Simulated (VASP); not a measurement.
# Mn3Sn (P6_3/mmc) in VASP: single point with PBE

Aim: the single point of Mn3Sn with PBE.

Program: VASP 6.6.1. These are calculated values, not measurements. Logs are shortened: lines on timing, memory, paths and dates and some standing lists are left out, and cuts for length are marked.

**1. The cell of the first run**

The structure is hexagonal, space group P6_3/mmc (No. 194). Conventional cell: a = 5.670 Å, b = 5.670 Å, c = 4.530 Å, α = 90.00°, β = 90.00°, γ = 120.00°. Mn (site symmetry mm2) has 4 Sn at 2.79 to 2.84 Å and 8 Mn at 2.80 to 2.84 Å within 3.7 Å. Sn (site symmetry -6m2) has 12 Mn at 2.79 to 2.84 Å within 3.7 Å.

**2. Single point, PBE, collinear spin, antiferromagnetic start**

The input, INCAR:

```
PREC = Accurate ; ENCUT = 520
EDIFF = 1E-6 ; ISMEAR = -1
SIGMA = 0.05 ; LREAL = False
LASPH = True ; NELM = 150
ALGO = Normal ; ISIF = 2
LWAVE = False ; LCHARG = False
ISPIN = 2 ; MAGMOM = 4.5 4.5 -4.5 4.5 -4.5 -4.5 0 0
LORBIT = 11 ; LMAXMIX = 4
GGA = PE ; NBANDS = 67
KPAR = 4
```

The input, KPOINTS:

```
regular mesh
0
Gamma
  7 7 8
```

The input, POSCAR:

```
Mn3Sn
1.0
    5.6700000000      0.0000000000      0.0000000000
   -2.8350000000      4.9103640400      0.0000000000
    0.0000000000      0.0000000000      4.5300000000
Mn Sn
6 2
Direct
    0.8330000000      0.6660000000      0.2500000000
    0.1670000000      0.8330000000      0.7500000000
    0.3340000000      0.1670000000      0.2500000000
    0.1670000000      0.3340000000      0.7500000000
    0.8330000000      0.1670000000      0.2500000000
    0.6660000000      0.8330000000      0.7500000000
    0.3333333300      0.6666666700      0.2500000000
    0.6666666700      0.3333333300      0.7500000000
```

Potentials or basis: VASP PAW PBE potentials, release 64 (Mn_pv, Sn_d).

Started as:

```
$ cat potpaw_PBE.64/Mn_pv/POTCAR potpaw_PBE.64/Sn_d/POTCAR > POTCAR
$ mpirun -np 4 vasp_std > vasp.out
```

OUTCAR:

```text
PREC = Accurate
   ENCUT = 520
   EDIFF = 1E-6
   ISMEAR = -1
   LREAL = False
   LASPH = True
   NELM = 150
   ISIF = 2
   ISPIN = 2
   LORBIT = 11
   GGA = PE

 ion  position               nearest neighbor table
   1  0.833  0.666  0.250-   8 2.79   8 2.79   2 2.80   2 2.80   6 2.80   6 2.80   5 2.83   3 2.83
                             7 2.84   7 2.84   5 2.84   3 2.84
   2  0.167  0.833  0.750-   7 2.79   7 2.79   1 2.80   1 2.80   3 2.80   3 2.80   6 2.83   4 2.83
                             8 2.84   8 2.84   6 2.84   4 2.84
   3  0.334  0.167  0.250-   8 2.79   8 2.79   4 2.80   4 2.80   2 2.80   2 2.80   5 2.83   1 2.83
                             7 2.84   7 2.84   5 2.84   1 2.84
   4  0.167  0.334  0.750-   7 2.79   7 2.79   3 2.80   3 2.80   5 2.80   5 2.80   2 2.83   6 2.83
                             8 2.84   8 2.84   2 2.84   6 2.84
   5  0.833  0.167  0.250-   8 2.79   8 2.79   4 2.80   4 2.80   6 2.80   6 2.80   3 2.83   1 2.83
                             7 2.84   7 2.84   3 2.84   1 2.84
   6  0.666  0.833  0.750-   7 2.79   7 2.79   1 2.80   1 2.80   5 2.80   5 2.80   2 2.83   4 2.83
                             8 2.84   8 2.84   2 2.84   4 2.84
   7  0.333  0.667  0.250-   2 2.79   2 2.79   6 2.79   6 2.79   4 2.79   4 2.79   1 2.84   3 2.84
                             5 2.84   5 2.84   1 2.84   3 2.84
   8  0.667  0.333  0.750-   5 2.79   5 2.79   3 2.79   3 2.79   1 2.79   1 2.79   4 2.84   6 2.84
                             2 2.84   2 2.84   4 2.84   6 2.84

  LATTYP: Found a hexagonal cell.
 ALAT       =     5.6700000000
 C/A-ratio  =     0.7989417989

  Lattice vectors:

 A1 = (   5.6700000000,   0.0000000000,   0.0000000000)
 A2 = (  -2.8350000000,   4.9103640400,   0.0000000000)
 A3 = (   0.0000000000,   0.0000000000,   4.5300000000)

Analysis of symmetry for initial positions (statically):
=====================================================================
 Subroutine PRICEL returns:
 Original cell was already a primitive cell.

 Routine SETGRP: Setting up the symmetry group for a
 hexagonal supercell.

 Subroutine GETGRP returns: Found 24 space group operations
 (whereof 12 operations were pure point group operations)
 out of a pool of 24 trial point group operations.

The static configuration has the point symmetry D_3d.
 The point group associated with its full space group is D_6h.

Analysis of symmetry for dynamics (positions and initial velocities):
=====================================================================
 Subroutine PRICEL returns:
 Original cell was already a primitive cell.

 Routine SETGRP: Setting up the symmetry group for a
 hexagonal supercell.

 Subroutine GETGRP returns: Found 24 space group operations
 (whereof 12 operations were pure point group operations)
 out of a pool of 24 trial point group operations.

The dynamic configuration has the point symmetry D_3d.
 The point group associated with its full space group is D_6h.

Analysis of structural, dynamic, and magnetic symmetry:
=====================================================================
 Subroutine PRICEL returns:
 Original cell was already a primitive cell.

 Routine SETGRP: Setting up the symmetry group for a
 hexagonal supercell.

 Subroutine GETGRP returns: Found  4 space group operations
 (whereof  2 operations were pure point group operations)
 out of a pool of 24 trial point group operations.

The overall configuration has the point symmetry C_2 .
 The point group associated with its full space group is C_2v.

 Subroutine INISYM returns: Found  4 space group operations
 (whereof  2 operations are pure point group operations),
 and found     1 'primitive' translations

----------------------------------------------------------------------------------------

                                     Primitive cell

  volume of cell :     126.1232

  direct lattice vectors                    reciprocal lattice vectors
     5.670000000  0.000000000  0.000000000     0.176366843  0.101825444  0.000000000
    -2.835000000  4.910364040  0.000000000     0.000000000  0.203650889  0.000000000
     0.000000000  0.000000000  4.530000000     0.000000000  0.000000000  0.220750552

  length of vectors
     5.670000000  5.670000000  4.530000000     0.203650889  0.203650889  0.220750552

  position of ions in fractional coordinates (direct lattice)
     0.833000000  0.666000000  0.250000000
     0.167000000  0.833000000  0.750000000
     0.334000000  0.167000000  0.250000000
     0.167000000  0.334000000  0.750000000
     0.833000000  0.167000000  0.250000000
     0.666000000  0.833000000  0.750000000
     0.333333330  0.666666670  0.250000000
     0.666666670  0.333333330  0.750000000

  ion indices of the primitive-cell ions
   primitive index   ion index
                 1           1
                 2           2
                 3           3
                 4           4
                 5           5
                 6           6
                 7           7
                 8           8

----------------------------------------------------------------------------------------

 KPOINTS: regular mesh

Automatic generation of k-mesh.
 Grid dimensions read from file:
 generate k-points for:    7    7    8

 Generating k-lattice:

  Cartesian coordinates                     Fractional coordinates (reciprocal lattice)
     0.025195263  0.014546492  0.000000000     0.142857143  0.000000000  0.000000000
     0.000000000  0.029092984  0.000000000     0.000000000  0.142857143  0.000000000
     0.000000000  0.000000000  0.027593819     0.000000000  0.000000000  0.125000000

  Length of vectors
     0.029092984  0.029092984  0.027593819

  Shift w.r.t. Gamma in fractional coordinates (k-lattice)
     0.000000000  0.000000000  0.000000000

 Subroutine IBZKPT returns following result:
 ===========================================

 Found     80 irreducible k-points:

 Following reciprocal coordinates:
            Coordinates               Weight
  0.000000  0.000000  0.000000      1.000000
  0.142857  0.000000  0.000000      4.000000
 -0.142857  0.142857  0.000000      2.000000
  0.285714  0.000000  0.000000      4.000000
 -0.285714  0.285714  0.000000      2.000000
  0.428571  0.000000  0.000000      4.000000
[... 16 lines left out ...]
 -0.428571  0.428571  0.125000      4.000000
  0.142857  0.142857  0.125000      4.000000
 [... further k-points ...]
   k-points           NKPTS =     80   k-points in BZ     NKDIM =     80   number of bands    NBANDS=     67
   number of dos      NEDOS =    301   number of ions     NIONS =      8
   total plane-waves  NPLWV =  63504
   dimension x,y,z NGX =    42 NGY =   42 NGZ =   36
   dimension x,y,z NGXF=    84 NGYF=   84 NGZF=   72
   ions per type =               6   2
   NGX,Y,Z   is equivalent  to a cutoff of  12.31, 12.31, 13.21 a.u.
   NGXF,Y,Z  is equivalent  to a cutoff of  24.63, 24.63, 26.42 a.u.
 SYSTEM =  unknown system
   PREC   = accura    normal or accurate (medium, high low for compatibility)
   ISTART =      0    job   : 0-new  1-cont  2-samecut
   ICHARG =      2    charge: 1-file 2-atom 10-const
   ISPIN  =      2    spin polarized calculation?
   LNONCOLLINEAR =      F non collinear calculations
   LSORBIT =      F    spin-orbit coupling
   LASPH  =      T    aspherical Exc in radial PAW
   ENCUT  =  520.0 eV  38.22 Ry    6.18 a.u.  10.54 10.54  8.42*2*pi/ulx,y,z
   NELM   =    150;   NELMIN=  2; NELMDL= -5     # of ELM steps
   EDIFF  = 0.1E-05   stopping-criterion for ELM
   LREAL  =      F    real-space projection
   EDIFFG = 0.1E-04   stopping-criterion for IOM
   NSW    =      0    number of steps for IOM
   IBRION =     -1    ionic relax: 0-MD 1-quasi-New 2-CG
   NFREE  =      0    steps in history (QN), initial steepest desc. (CG)
   ISIF   =      2    stress and relaxation
   ISYM   =      2    0-nonsym 1-usesym 2-fastsym
   POTIM  = 0.5000    time-step for ionic-motion
   TEBEG  =    0.0;   TEEND  =   0.0 temperature during run
   PSTRESS=    0.0 pullay stress
   NELECT =     106.0000    total number of electrons
   NUPDOWN=      -1.0000    fix difference up-down
   EMIN   =  10.00;   EMAX   =-10.00  energy-range for DOS
   EFERMI =   0.00;   METHOD = LEGACY
   ISMEAR =    -1;   SIGMA  =   0.05  broadening in eV -4-tet -1-fermi 0-gaus
   EFERMI_NEDOS =   21; number of points for ismear=-14 and -15
   IALGO  =     38    algorithm
   IMIX   =      4    mixing-type and parameters
     AMIX     =   0.40;   BMIX     =  1.00
     AMIX_MAG =   1.60;   BMIX_MAG =  1.00
  volume/ion in A,a.u.               =      15.77       106.39
  Fermi-wavevector in a.u.,A,eV,Ry     =   1.544941  2.919515 32.474952  2.386842
  Thomas-Fermi vector in A             =   2.650390
   LORBIT       =     11    0 simple, 1 ext, 2 COOP (PROOUT), +10 PAW based schemes
   GGA     = PE    functional components
   LHFCALC =     F    Hartree Fock is set to
   AEXX    =    0.0000 exact exchange contribution
   IVDW    =     0    specifies the selected vdW correction
   LEPSILON=     F    determine dielectric tensor
   LRPA    =     F    only Hartree local field effects (RPA)
 spin polarized calculation
  energy-cutoff  :      520.00
  volume of cell :      126.12
 maximum number of plane-waves:      3427
 NGX is ok and might be reduce to    42

 number of electron     106.0000000 magnetization       0.0000000

 number of electron     106.0000136 magnetization      -0.0000000

 Free energy of the ion-electron system (eV)
  ---------------------------------------------------
  ext. energy  EPLUGINS =         0.00000000
  ---------------------------------------------------
  free energy    TOTEN  =       -60.26881306 eV

  energy without entropy =      -60.18275738  energy(sigma->0) =      -60.22578522

 E-fermi :   9.0635     XC(G=0): -12.1348

 val. band max:        9.0633793672   @ k =  -0.1429   0.1429   0.1250
 cond. band min:       9.0639303583   @ k =   0.2857   0.1429   0.5000
 fundamental gap:      0.0005509911
 Fermi energy:         9.0635344128

 spin component 1

 k-point     1 :       0.0000    0.0000    0.0000
  band No.  band energies     occupation
      1     -40.6771      1.00000
      2     -40.6364      1.00000
      3     -40.5847      1.00000
      4     -40.5526      1.00000
      5     -40.5035      1.00000
      6     -40.3530      1.00000
[... 1621 lines left out ...]
     64      11.1676      0.00000
     65      11.4916      0.00000

 [... further k-points ...]

 spin component 2

 k-point     1 :       0.0000    0.0000    0.0000
  band No.  band energies     occupation
      1     -40.6771      1.00000
      2     -40.6364      1.00000
      3     -40.5847      1.00000
      4     -40.5526      1.00000
      5     -40.5035      1.00000
      6     -40.3530      1.00000
[... 1621 lines left out ...]
     64      11.1676      0.00000
     65      11.4916      0.00000

 [... further k-points ...]

 [bands above 65 left out]

------------------------ aborting loop because EDIFF is reached ----------------------------------------

  FORCE on cell =-STRESS in cart. coord.  units (eV):
  Direction    XX          YY          ZZ          XY          YZ          ZX
  --------------------------------------------------------------------------------------
  -------------------------------------------------------------------------------------
  Total       -5.0001256     -4.2175786     -2.6621769      0.6777056      0.0000000      0.0000000
  in kB      -63.5179607    -53.5770519    -33.8183596      8.6090795      0.0000000      0.0000000
  external PRESSURE =     -50.3044574 kB  Pullay stress =       0.0000000 kB

 VOLUME and BASIS-vectors are now :
 -----------------------------------------------------------------------------
  energy-cutoff  :      520.00
  volume of cell :      126.12
      direct lattice vectors                 reciprocal lattice vectors
     5.670000000  0.000000000  0.000000000     0.176366843  0.101825444  0.000000000
    -2.835000000  4.910364040  0.000000000     0.000000000  0.203650889  0.000000000
     0.000000000  0.000000000  4.530000000     0.000000000  0.000000000  0.220750552

 POSITION                                       TOTAL-FORCE (eV/Angst)
 -----------------------------------------------------------------------------------
      2.83500      3.27030      1.13250        -0.141676      0.677655      0.000000
     -1.41466      4.09033      3.39750        -0.448245      0.367925      0.000000
      1.42034      0.82003      1.13250        -0.466607     -0.401029      0.000000
      0.00000      1.64006      3.39750        -0.113998     -0.604608      0.000000
      4.24966      0.82003      1.13250         0.542755     -0.204230      0.000000
      1.41466      4.09033      3.39750         0.657705      0.216132      0.000000
     -0.00000      3.27358      1.13250        -0.206030      0.084388      0.000000
      2.83500      1.63679      3.39750         0.176098     -0.136233      0.000000
 -----------------------------------------------------------------------------------
    total drift:                               -0.000032     -0.000055     -0.000000

  FREE ENERGIE OF THE ION-ELECTRON SYSTEM (eV)
  ---------------------------------------------------
  free  energy   TOTEN  =       -60.2688130583 eV

  energy  without entropy=      -60.1827573771  energy(sigma->0) =      -60.22578522

 total charge

# of ion       s       p       d       tot
------------------------------------------
    1        0.297   6.240   5.016  11.553
    2        0.291   6.231   5.055  11.577
    3        0.297   6.240   5.016  11.553
    4        0.297   6.240   5.016  11.553
    5        0.291   6.231   5.055  11.577
    6        0.297   6.240   5.016  11.553
    7        1.098   1.346  10.047  12.492
    8        1.098   1.346  10.047  12.492
--------------------------------------------------
tot          3.968  40.113  50.268  94.349

 magnetization (x)

# of ion       s       p       d       tot
------------------------------------------
    1        0.047   0.041   3.092   3.179
    2        0.018   0.021   2.815   2.854
    3       -0.044  -0.039  -2.984  -3.067
    4        0.044   0.039   2.984   3.067
    5       -0.018  -0.021  -2.815  -2.854
    6       -0.047  -0.041  -3.092  -3.179
    7       -0.004   0.002  -0.002  -0.004
    8        0.004  -0.002   0.002   0.004
--------------------------------------------------
tot          0.000   0.000   0.000   0.000
```

Run time: 5.1 min. Hardware: 4 MPI ranks of AMD EPYC 9R45 (Zen 5), shared host; peak memory 0.91 GiB.

Results:

- Free energy: -60.2688 eV
- Pressure: -5.0 GPa
- Largest force: 0.692 eV/Å
- Band gap on the k mesh: zero (filled and empty bands overlap)
- Net moment: 0.00 μB per cell
- Site moments: Mn +3.18, +2.85, -3.07, +3.07, -2.85, -3.18; Sn -0.00, +0.00 μB
- Valence electrons inside the program's atomic spheres: Mn 11.55, 11.58 (each value once); Sn 12.49

Forces in eV/Å, atoms in the order of the input:
```
Mn  -0.142  0.678  0.000
Mn  -0.448  0.368  0.000
Mn  -0.467 -0.401  0.000
Mn  -0.114 -0.605  0.000
Mn   0.543 -0.204  0.000
Mn   0.658  0.216  0.000
Sn  -0.206  0.084  0.000
Sn   0.176 -0.136  0.000
```

Stress tensor (GPa, compression positive):
```
-6.35  0.86  0.00
 0.86 -5.36  0.00
 0.00  0.00 -3.38
```

Caveat: the cell stands under tension; the antiferromagnetic order is the one typed at the start, and another may lie lower; spin-orbit coupling is left out, which moves the levels of the heavy elements.
